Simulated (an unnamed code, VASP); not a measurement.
## Two plane-wave programs on Nb2SiO3

The input INCAR:

```
SYSTEM = Nb2SiO3
ALGO = Normal
EDIFF = 1E-6
ENCUT = 520
GGA = PE
ISIF = 2
ISMEAR = 0
LASPH = .TRUE.
LCHARG = .TRUE.
LELF = .TRUE.
LREAL = .FALSE.
LVHAR = .TRUE.
LWAVE = .FALSE.
NBANDS = 60
NELM = 80
PREC = Accurate
SIGMA = 0.2
```

KPOINTS

```
k-points
0
G
  4 4 4
  0 0 0
```

POSCAR

```
Nb2SiO3
1.0
    0.6608701019      0.0000000000     -5.2724606431
    0.0000000000     -5.3345928229      0.0000000000
   -5.3582777650      0.0000000000     -0.0026038483
Nb Si O
4 2 6
Direct
    0.2884286950      0.9198878388      0.6650682075
    0.1934394027      0.2898580856      0.2618491254
    0.7884286950      0.0801121612      0.6650682075
    0.6934394027      0.7101419144      0.2618491254
    0.4516395103      0.4513476659      0.7185948942
    0.9516395103      0.5486523341      0.7185948942
    0.1267576380      0.0970065552      0.9359572169
    0.4643416501      0.4579607374      0.0594730903
    0.6267576380      0.9029934448      0.9359572169
    0.9643416501      0.5420392626      0.0594730903
    0.4753931038      0.0074760155      0.3590574657
    0.9753931038      0.9925239845      0.3590574657
```

Input for the unnamed code:

```yaml
crystal:
  lattice:
    - [0.6608701019, 0.0, -5.2724606431]
    - [0.0, -5.3345928229, 0.0]
    - [-5.358277765, 0.0, -0.0026038483]
  atoms:
    - { symbol: Nb, position: [0.288428695, 0.9198878388, 0.6650682075] }
    - { symbol: Nb, position: [0.1934394027, 0.2898580856, 0.2618491254] }
    - { symbol: Nb, position: [0.788428695, 0.0801121612, 0.6650682075] }
    - { symbol: Nb, position: [0.6934394027, 0.7101419144, 0.2618491254] }
    - { symbol: Si, position: [0.4516395103, 0.4513476659, 0.7185948942] }
    - { symbol: Si, position: [0.9516395103, 0.5486523341, 0.7185948942] }
    - { symbol: O, position: [0.126757638, 0.0970065552, 0.9359572169] }
    - { symbol: O, position: [0.4643416501, 0.4579607374, 0.0594730903] }
    - { symbol: O, position: [0.626757638, 0.9029934448, 0.9359572169] }
    - { symbol: O, position: [0.9643416501, 0.5420392626, 0.0594730903] }
    - { symbol: O, position: [0.4753931038, 0.0074760155, 0.3590574657] }
    - { symbol: O, position: [0.9753931038, 0.9925239845, 0.3590574657] }
basis:
  ecutwfc: 420
kpoints:
  mp_grid: { grid: [4, 4, 4] }
hamiltonian:
  xc: pbe
scf:
  occupations: { method: gaussian, width: 0.2 }
  lower_state_search: "off"
output:
  forces: true
  stress: true
  eigenvalues: true
```

Alike in both runs: task single point; functional PBE; k mesh 4 × 4 × 4; occupations gaussian, width 0.2 eV; no spin polarisation.

|  | VASP | unnamed code |
| --- | --- | --- |
| version | VASP 6.6.1 | unnamed code |
| potentials or method | VASP PAW PBE potentials, release 64 (Nb_sv, Si, O) | scalar-relativistic, plane waves, PAW |
| plane-wave cutoff (eV) | 520 | 420 |
| valence electrons in the cell | 96 | 96 |

The unnamed code gave:

| Item | Value |
| --- | --- |
| gap on the k mesh at the Fermi level (eV) | none |
| pressure (GPa) | 0.0 |
| traceless stress, the component that is largest in VASP (GPa) | 0.10 |
| rms of the force components (eV/Å) | 0.023 |

Problem. What did VASP give for the same quantities?

Solution. gap on the k mesh at the Fermi level (eV): none; pressure (GPa): -0.3; traceless stress, the component that is largest in VASP (GPa): 0.17; rms of the force components (eV/Å): 0.023.

Atom by atom the forces differ by 0.011 eV/Å (rms over components). A gap of «none» marks a metal or a gap that the smearing closes. With one functional, cell and mesh, what is left measures potentials, basis and numerics.

How long it took:

- unnamed code: 9.6 s of wall time on 1 thread of an AMD EPYC 9R45 (Zen 5), started by `dft run input.yaml --threads 1 --pin off --max-ram 2560MiB --backend cpu --events-out ev --progress --plain --runs-dir out`.

Each run was timed once on a host shared with other jobs, which can slow it. A time includes anything else that the run computed. The unnamed code was a development build.
